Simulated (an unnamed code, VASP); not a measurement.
AgBr: VASP beside the unnamed code

```
Ag Br
1.0
     0.00000    2.83712    2.83712
     2.83712    0.00000    2.83712
     2.83712    2.83712    0.00000
Ag Br
1 1
Direct
  0.50000 0.50000 0.50000
  0.00000 0.00000 0.00000
```

Change from the starting cell: volume scaled by 0.95.

Alike in both runs: task single point; functional PBE; k mesh 7 × 7 × 7; occupations fermi-dirac, width 0.02 eV; no spin polarisation.

|  | VASP | unnamed code |
| --- | --- | --- |
| version | VASP 6.6.1 | unnamed code |
| potentials or method | VASP PAW PBE potentials, release 64 (Ag, Br), cutoff 500 eV | all-electron LAPW, scalar-relativistic |

The unnamed code gave:

| Quantity | Value |
| --- | --- |
| gap on the k mesh at the Fermi level (eV) | 0.75 |
| pressure (GPa) | 4.3 |

Q: Which values does VASP return?

A: gap on the k mesh at the Fermi level (eV): 0.75; pressure (GPa): 4.2.

The unnamed code ran all-electron here, and VASP with PAW potentials.

Run times:

|  | VASP | unnamed code |
| --- | --- | --- |
| wall time | not given | 6.6 s |
| run on | 1 core | 1 thread |
| processor | Intel Xeon 6975P-C (Granite Rapids) | Arm Neoverse V1 |
| launch command | `mpirun -np 1 vasp_std > vasp.out` | `dft run input.yaml --threads 1 --pin off --max-ram 2048MiB --backend cpu --events-out ev --progress --plain --runs-dir out` |

Each time is that of a single run on a host shared with other jobs, which can slow it. A time includes anything else that the run computed. The unnamed code was a development build.
